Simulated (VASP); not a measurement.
# SnTeSe in VASP: further runs

SnTeSe is run at these levels: PBE+D3(BJ); tasks: single point.

Everything below comes from runs of VASP 6.6.1. Logs are shortened: lines on timing, memory, paths and dates and some standing lists are left out, and cuts for length are marked.

## (1) The cell of the first run

The cell holds a slab with vacuum, 3 atoms: a = 3.830 Å, b = 3.830 Å, c = 32.000 Å, α = 90.00°, β = 90.00°, γ = 120.00°.

## (2) Single point, PBE+D3(BJ)

Input file INCAR:

```
SYSTEM = SnTeSe
PREC     = Accurate       ! precision mode
ENCUT    = 400            ! plane-wave cutoff, eV
EDIFF    = 1E-6           ! SCF threshold, eV
ISMEAR   = 0              ! smearing method
SIGMA    = 0.1            ! smearing width, eV
LREAL    = .False.        ! projectors in reciprocal space
LASPH    = .True.         ! aspherical terms in the spheres
NELM     = 120            ! most SCF steps
ALGO     = Normal         ! electronic algorithm
ISIF     = 2              ! what is computed and relaxed
LWAVE    = .False.        ! write WAVECAR
LCHARG   = .False.        ! write CHGCAR
LDIPOL   = .True.       
IDIPOL   = 3            
DIPOL    = 0.5 0.5 0.500
GGA      = PE             ! functional
IVDW     = 12             ! dispersion correction
NBANDS   = 20             ! bands
GGA_COMPAT= .False.      
NELMDL   = -8
```

Input file KPOINTS:

```
Automatic mesh
0
Gamma
  12 12 1
  0 0 0
```

Input file POSCAR:

```
SnTeSe
1.0
    3.8300000000      0.0000000000      0.0000000000
   -1.9150000000      3.3168772965      0.0000000000
    0.0000000000      0.0000000000     32.0000000000
Sn Se Te
1 1 1
Direct
    0.0000000000      0.0000000000      0.5028021147
    0.3333333333      0.6666666667      0.5491833537
    0.6666666667      0.3333333333      0.4477771037
```

Potentials or basis: VASP PAW PBE potentials, release 64 (Sn_d, Se, Te).

The run is started by

```sh
$ cat potpaw_PBE.64/Sn_d/POTCAR potpaw_PBE.64/Se/POTCAR potpaw_PBE.64/Te/POTCAR > POTCAR
$ mpirun -np 1 vasp_std > vasp.out
```

OUTCAR:

```text
SYSTEM = SnTeSe
   PREC = Accurate
   ENCUT = 400
   EDIFF = 1E-6
   ISMEAR = 0
   LREAL = .False.
   LASPH = .True.
   NELM = 120
   ISIF = 2
   GGA = PE
   IVDW = 12
   NELMDL = -8
 IVDW          = 12

 ion  position               nearest neighbor table
   1  0.000  0.000  0.503-   2 2.66   2 2.66   2 2.66   3 2.83   3 2.83   3 2.83
   2  0.333  0.667  0.549-   1 2.66   1 2.66   1 2.66
   3  0.667  0.333  0.448-   1 2.83   1 2.83   1 2.83

  LATTYP: Found a hexagonal cell.
 ALAT       =     3.8300000000
 C/A-ratio  =     8.3550913838

  Lattice vectors:

 A1 = (   3.8300000000,   0.0000000000,   0.0000000000)
 A2 = (  -1.9150000000,   3.3168772965,   0.0000000000)
 A3 = (   0.0000000000,   0.0000000000,  32.0000000000)

Analysis of symmetry for initial positions (statically):
=====================================================================
 Subroutine PRICEL returns:
 Original cell was already a primitive cell.

 Routine SETGRP: Setting up the symmetry group for a
 hexagonal supercell.

 Subroutine GETGRP returns: Found  6 space group operations
 (whereof  6 operations were pure point group operations)
 out of a pool of 24 trial point group operations.

The static configuration has the point symmetry C_3v.

Analysis of symmetry for dynamics (positions and initial velocities):
=====================================================================
 Subroutine PRICEL returns:
 Original cell was already a primitive cell.

 Routine SETGRP: Setting up the symmetry group for a
 hexagonal supercell.

 Subroutine GETGRP returns: Found  6 space group operations
 (whereof  6 operations were pure point group operations)
 out of a pool of 24 trial point group operations.

The dynamic configuration has the point symmetry C_3v.

 Subroutine INISYM returns: Found  6 space group operations
 (whereof  6 operations are pure point group operations),
 and found     1 'primitive' translations

----------------------------------------------------------------------------------------

                                     Primitive cell

  volume of cell :     406.5165

  direct lattice vectors                    reciprocal lattice vectors
     3.830000000  0.000000000  0.000000000     0.261096606  0.150744196  0.000000000
    -1.915000000  3.316877296  0.000000000     0.000000000  0.301488391  0.000000000
     0.000000000  0.000000000 32.000000000     0.000000000  0.000000000  0.031250000

  length of vectors
     3.830000000  3.830000000 32.000000000     0.301488391  0.301488391  0.031250000

  position of ions in fractional coordinates (direct lattice)
     0.000000000  0.000000000  0.502802115
[... 81 lines left out ...]
   ISYM   =      2    0-nonsym 1-usesym 2-fastsym
   POTIM  = 0.5000    time-step for ionic-motion
   TEBEG  =    0.0;   TEEND  =   0.0 temperature during run
   PSTRESS=    0.0 pullay stress
   NELECT =      26.0000    total number of electrons
   NUPDOWN=      -1.0000    fix difference up-down
   EMIN   =  10.00;   EMAX   =-10.00  energy-range for DOS
   EFERMI =   0.00;   METHOD = LEGACY
   ISMEAR =     0;   SIGMA  =   0.10  broadening in eV -4-tet -1-fermi 0-gaus
   EFERMI_NEDOS =   21; number of points for ismear=-14 and -15
   IALGO  =     38    algorithm
   IMIX   =      4    mixing-type and parameters
     AMIX     =   0.40;   BMIX     =  1.00
     AMIX_MAG =   1.60;   BMIX_MAG =  1.00
  volume/ion in A,a.u.               =     135.51       914.44
  Fermi-wavevector in a.u.,A,eV,Ry     =   0.654696  1.237197  5.831828  0.428627
  Thomas-Fermi vector in A             =   1.725337
   LORBIT       =      0    0 simple, 1 ext, 2 COOP (PROOUT), +10 PAW based schemes
   GGA     = PE    functional components
   LHFCALC =     F    Hartree Fock is set to
   AEXX    =    0.0000 exact exchange contribution
   IVDW    =    12    specifies the selected vdW correction
   LEPSILON=     F    determine dielectric tensor
   LRPA    =     F    only Hartree local field effects (RPA)
 non-spin polarized calculation
 Gauss-broadening in eV      SIGMA  =   0.10
  energy-cutoff  :      400.00
  volume of cell :      406.52
 maximum number of plane-waves:      7410
 NGX is ok and might be reduce to    28
   NGX = 13   NGY = 13   NGZ =105

 number of electron      26.0000014 magnetization

 dipolmoment           0.000000      0.000000      0.022633 electrons x Angstroem

 Free energy of the ion-electron system (eV)
  ---------------------------------------------------
  ext. energy  EPLUGINS =         0.00000000
  ---------------------------------------------------
  free energy    TOTEN  =       -10.74447026 eV

  energy without entropy =      -10.73870666  energy(sigma->0) =      -10.74158846

 E-fermi :  -2.7568     XC(G=0):  -2.2832

 val. band max:       -2.8837390721   @ k =   0.1667  -0.0000   0.0000
 cond. band min:      -2.7457650747   @ k =   0.4167   0.0000   0.0000
 fundamental gap:      0.1379739974
 Fermi energy:        -2.7567942217

 k-point     1 :       0.0000    0.0000    0.0000
  band No.  band energies     occupation
      1     -24.6408      2.00000
      2     -24.6408      2.00000
      3     -24.5913      2.00000
      4     -24.5821      2.00000
      5     -24.5821      2.00000
      6     -17.0783      2.00000
[... 426 lines left out ...]
     19       4.7837      0.00000
     20       5.3046      0.00000

------------------------ aborting loop because EDIFF is reached ----------------------------------------

 vacuum level on the upper side and lower side of the slab       (xc-potential included)         0.153        -0.164

 Edisp (eV)   -0.88472

 E8    (eV) :    -0.4262

  FORCE on cell =-STRESS in cart. coord.  units (eV):
  Direction    XX          YY          ZZ          XY          YZ          ZX
  --------------------------------------------------------------------------------------
  -------------------------------------------------------------------------------------
  Total       3.51308     3.51308     3.92258    -0.00000    -0.00000     0.00000
  in kB      13.84587    13.84587    15.45983    -0.00000    -0.00000     0.00000
  external pressure =       14.38 kB  Pullay stress =        0.00 kB

 VOLUME and BASIS-vectors are now :
 -----------------------------------------------------------------------------
  energy-cutoff  :      400.00
  volume of cell :      406.52
      direct lattice vectors                 reciprocal lattice vectors
     3.830000000  0.000000000  0.000000000     0.261096606  0.150744196  0.000000000
    -1.915000000  3.316877296  0.000000000     0.000000000  0.301488391  0.000000000
     0.000000000  0.000000000 32.000000000     0.000000000  0.000000000  0.031250000

 POSITION                                       TOTAL-FORCE (eV/Angst)
 -----------------------------------------------------------------------------------
      0.00000      0.00000     16.08967        -0.000000      0.000000     -0.009497
     -0.00000      2.21125     17.57387         0.000000     -0.000000      1.221952
      1.91500      1.10563     14.32887        -0.000000      0.000000     -1.212455
 -----------------------------------------------------------------------------------
    total drift:                               -0.000000     -0.000000     -0.002470

  FREE ENERGIE OF THE ION-ELECTRON SYSTEM (eV)
  ---------------------------------------------------
  free  energy   TOTEN  =       -11.6291926909 eV

  energy  without entropy=      -11.6234290815  energy(sigma->0) =      -11.62631089

 vacuum level on the upper side and lower side of the slab         2.397         2.075
```

Wall time 3.3 min (1 thread of Intel Xeon 8481C, shared host); peak memory 0.49 GiB.

What came out:

| Quantity | Value |
| --- | --- |
| Free energy | -11.6292 eV |
| Largest force | 1.222 eV/Å |
| Band gap on the k mesh | zero (bands 13 and 14 overlap by 0.20 eV) |
| Dispersion energy per atom | -0.295 eV |

Forces on the atoms (eV/Å):
```
Sn   0.000  0.000 -0.009
Se   0.000  0.000  1.222
Te   0.000  0.000 -1.212
```

Caveat: spin-orbit coupling is left out, which moves the levels of the heavy elements.

(Continued in part 2 of 2.)

The gap in the log of VASP goes by the Fermi energy; the results here count the filled bands.